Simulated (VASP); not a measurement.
# Y: single point with PBE

Crystal: Y.

```
Y
1.0
    -2.45932    2.01418    1.79890
     2.01418   -2.45932    1.79890
     4.41615    4.41615   -2.61418
Y
2
Direct
  0.95833 0.04167 0.00000
  0.79167 0.20833 0.50000
```

```json
{"Program": "VASP 6.6.1", "Task": "single point", "Functional": "PBE", "Potentials or basis": "VASP PAW PBE potentials, release 64 (Y_sv)", "Cutoff": "520 eV", "k mesh": "19 × 19 × 9", "Occupations": "fermi-dirac, width 0.1 eV", "Spin": "no spin polarisation"}
```

```yaml
Pressure: -0.1 GPa
Band_gap_on_the_k_mesh: zero (bands 11 and 12 overlap by 1.40 eV)
```

Levels at points of the mesh, in eV from the Fermi level:
```
           k point  band 7  band 8  band 9  band 10  band 11  band 12  band 13  band 14  band 15  band 16
(0.00, 0.00, 0.00)  -22.40  -22.37   -4.68    -1.84     0.91     1.74     1.74     2.08     2.36     2.36
```

Run time: 13 min on 1 thread of Oxide Virtual Turin-like Processor, with other jobs on the host, peak memory 0.92 GiB.
